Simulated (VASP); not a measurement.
A run of VASP 6.6.1 is set up as follows.

Contents of INCAR:

```
PREC     = Accurate       # precision mode
ENCUT    = 600            # plane-wave cutoff, eV
EDIFF    = 1E-7           # SCF threshold, eV
ISMEAR   = 0              # smearing method
SIGMA    = 0.1            # smearing width, eV
LREAL    = F              # projectors in reciprocal space
LASPH    = T              # aspherical terms in the spheres
NELM     = 80             # most SCF steps
ALGO     = Normal         # electronic algorithm
ISIF     = 3              # what is computed and relaxed
LWAVE    = F              # write WAVECAR
LCHARG   = F              # write CHGCAR
GGA      = PE             # functional
IBRION   = 2              # ionic algorithm
NSW      = 90             # ionic steps
EDIFFG   = -0.04          # ionic threshold
```

The input KPOINTS:

```
Automatic mesh
0
Gamma
  6 6 4
```

The input POSCAR:

```
Co3Si2
1.0
    3.5155466854      0.0000000000      0.0000000000
   -1.7577733427      3.0445527377      0.0000000000
    0.0000000000      0.0000000000      5.4696195892
Co Si
3 2
Direct
    0.0000000000      0.0000000000      0.0000000000
    0.3333333333      0.6666666667      0.6450000000
    0.6666666667      0.3333333333      0.3550000000
    0.3333333333      0.6666666667      0.2450000000
    0.6666666667      0.3333333333      0.7550000000
```

Potentials or basis: VASP PAW PBE potentials, release 64 (Co, Si).

The run is started by

```bash
$ cat potpaw_PBE.64/Co/POTCAR potpaw_PBE.64/Si/POTCAR > POTCAR
$ mpirun -np 1 vasp_std > vasp.out
```

(1) Estimate the relaxed volume.

(2) What does it give for the band gap on the k mesh?

Results:

(1) 11.60 Å³/atom.

(2) zero (an odd number of electrons rules out a gap without spin polarisation).

Caveat: the run has no spin polarisation.

The PBE cell relaxation behind this (5 atoms in its input) took 9.4 min (wall time) on one MPI rank of Intel Xeon 8259CL. The host was shared, so the time is rough.
